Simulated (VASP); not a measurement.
## WSe2: single point with PBE+D3(BJ)

Slab: WSe2, a slab with vacuum.

```
W Se
1.0
     3.28575    0.00000    0.00000
    -1.64288    2.84555    0.00000
     0.00000    0.00000   32.00000
W Se
1 2
Direct
  0.00000 0.00000 0.50000
  0.33333 0.66667 0.55264
  0.33333 0.66667 0.44736
```

* Program: VASP 6.6.1
* Task: single point
* Functional: PBE
* Dispersion: D3(BJ)
* Potentials or basis: VASP PAW PBE potentials, release 64 (W_sv, Se)
* Cutoff: 400 eV
* k mesh: 9 × 9 × 1
* Occupations: gaussian, width 0.02 eV
* Spin: no spin polarisation

```yaml
Largest_force: 0.052 eV/Å
Band_gap_on_the_k_mesh: 1.67 eV, direct
Dispersion_energy_per_atom: -0.337 eV
```

Forces in eV/Å, atoms in the order of the input:
```
W    0.000  0.000  0.000
Se   0.000  0.000  0.052
Se   0.000  0.000 -0.052
```

Levels at points of the mesh, in eV from the valence-band top:
```tsv
k point	band 10	band 11	band 12	band 13	band 14	band 15	band 16	band 17
(0.00, 0.00, 0.00)	-2.26	-1.17	-1.17	-0.42	2.99	2.99	3.15	3.15
```

Run time: 77 s on 1 thread of Intel(R) Xeon(R) Platinum 8375C CPU @ 2.90GHz (Ice Lake), with other jobs on the host, peak memory 0.35 GiB.

Caveat: spin-orbit coupling is left out, which moves the levels of the heavy elements.
